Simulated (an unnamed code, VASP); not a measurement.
## SnO2 in VASP and in the unnamed code

Contents of INCAR:

```
  PREC = Accurate
  ENCUT = 520
  EDIFF = 1E-6
  ISMEAR = 0
  SIGMA = 0.02
  LREAL = F
  LASPH = T
  NELM = 60
  ALGO = Normal
  ISIF = 2
  LWAVE = F
  LCHARG = F
  GGA = PE
  NBANDS = 20
```

Contents of KPOINTS:

```
regular mesh
0
Gamma
  12 12 12
```

Contents of POSCAR:

```
SnO2
1.0
    1.6170930752      0.9336291223      4.8005925840
   -1.6170930752      0.9336291223      4.8005925840
    0.0000000000     -1.8672582446      4.8005925840
Sn O
1 2
Direct
    0.4845632125      0.5093360599      0.5023907690
    0.2371700000      0.2371700000      0.2371700000
    0.7628300000      0.7628300000      0.7628300000
```

Input for the unnamed code:

```yaml
crystal:
  lattice:
    - [1.6170930752, 0.9336291223, 4.800592584]
    - [-1.6170930752, 0.9336291223, 4.800592584]
    - [0.0, -1.8672582446, 4.800592584]
  atoms:
    - { symbol: Sn, position: [0.4845632125, 0.5093360599, 0.502390769] }
    - { symbol: O, position: [0.23717, 0.23717, 0.23717] }
    - { symbol: O, position: [0.76283, 0.76283, 0.76283] }
basis:
  ecutwfc: 420
kpoints:
  mp_grid: { grid: [12, 12, 12] }
hamiltonian:
  xc: pbe
scf:
  occupations: { method: gaussian, width: 0.02 }
output:
  forces: true
  stress: true
  eigenvalues: true
  populations: true
```

Change from the starting cell: one atom moved.

Alike in both runs: task single point; functional PBE; k mesh 12 × 12 × 12; occupations gaussian, width 0.02 eV; no spin polarisation.

|  | VASP | unnamed code |
| --- | --- | --- |
| version | VASP 6.6.1 | unnamed code |
| potentials or method | VASP PAW PBE potentials, release 64 (Sn_d, O) | scalar-relativistic, plane waves, PAW |
| plane-wave cutoff (eV) | 520 | 420 |
| valence electrons in the cell | 26 | 26 |

|  | VASP | unnamed code | unnamed code less VASP |
| --- | --- | --- | --- |
| gap on the k mesh at the Fermi level (eV) | 1.91 | 1.93 | +0.023 |
| least direct gap on the mesh (eV) | 2.02 | 2.04 | +0.019 |
| pressure (GPa) | 0.2 | -0.4 | -0.53 |
| traceless stress, the component that is largest in VASP (GPa) | -0.61 | -0.26 | +0.347 |
| rms of the force components (eV/Å) | 0.270 | 0.267 | -0.0031 |

Atom by atom the forces differ by 0.025 eV/Å (rms over components).
